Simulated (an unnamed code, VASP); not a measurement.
## Mo: VASP beside the unnamed code

File INCAR:

```
SYSTEM = Mo
PREC = Accurate ; ENCUT = 520
EDIFF = 1E-7 ; ISMEAR = 0
SIGMA = 0.15 ; LREAL = .FALSE.
LASPH = .TRUE. ; NELM = 100
ALGO = Fast ; ISIF = 2
LWAVE = .FALSE. ; LCHARG = .TRUE.
GGA = CA ; LELF = .TRUE.
LVHAR = .TRUE. ; NBANDS = 13
```

Contents of KPOINTS:

```
Automatic mesh
0
G
  20 20 20
  0 0 0
```

Contents of POSCAR:

```
Mo
1.0
   -1.6412465169      1.6412465169      1.3845586730
    1.6412465169     -1.6412465169      1.3845586730
    1.6412465169      1.6412465169     -1.3845586730
Mo
1
Direct
    0.0000000000      0.0000000000      0.0000000000
```

Input for the unnamed code:

```yaml
crystal:
  lattice:
    - [-1.6412465169, 1.6412465169, 1.384558673]
    - [1.6412465169, -1.6412465169, 1.384558673]
    - [1.6412465169, 1.6412465169, -1.384558673]
  atoms:
    - { symbol: Mo, position: [0.0, 0.0, 0.0] }
basis:
  ecutwfc: 420
kpoints:
  mp_grid: { grid: [20, 20, 20] }
hamiltonian:
  xc: lda
  pseudopotentials: { kind: paw, paw: { folder: soft_1 } }
scf:
  occupations: { method: gaussian, width: 0.15 }
output:
  forces: true
  stress: true
  eigenvalues: true
  write_density: true
  write_potential: true
  elf: true
  volumetric_format: npy
```

Change from the starting cell: strain +e along x and -e along y +0.0000, strain +e along z and -e/2 along x and y -0.1100.

Alike in both runs: task single point; functional LDA; k mesh 20 × 20 × 20; occupations gaussian, width 0.15 eV; no spin polarisation.

|  | VASP | unnamed code |
| --- | --- | --- |
| version | VASP 6.6.1 | unnamed code |
| potentials or method | VASP PAW LDA potentials, release 64 (Mo_sv), cutoff 520 eV | scalar-relativistic, plane waves, PAW |
| valence electrons in the cell | 14 | 14 |

|  | VASP | unnamed code | unnamed code less VASP |
| --- | --- | --- | --- |
| gap on the k mesh at the Fermi level (eV) | none | none | - |
| pressure (GPa) | 7.5 | 6.3 | -1.21 |
| traceless stress, the component that is largest in VASP (GPa) | 25.32 | 25.28 | -0.048 |

LDA's correlation is that of Perdew and Zunger in VASP and of Perdew and Wang (1992) in the unnamed code. A gap of «none» marks a metal or a gap that the smearing closes.

How long it took:

|  | VASP | unnamed code |
| --- | --- | --- |
| wall time | not given | 14 s |
| run on | 1 core | 1 thread |
| processor | AMD EPYC 9R45 (Zen 5) | Arm Neoverse N1 |
| launch command | `mpirun -np 1 vasp_std > vasp.out` | `dft run input.yaml --threads 1 --pin off --max-ram 2048MiB --backend cpu --events-out ev --progress --plain --runs-dir out` |

Each run was timed once on a shared host, so it is rough. A run may also have computed things that aren't shown. The unnamed code was a development build. These times show the scale of the cost.
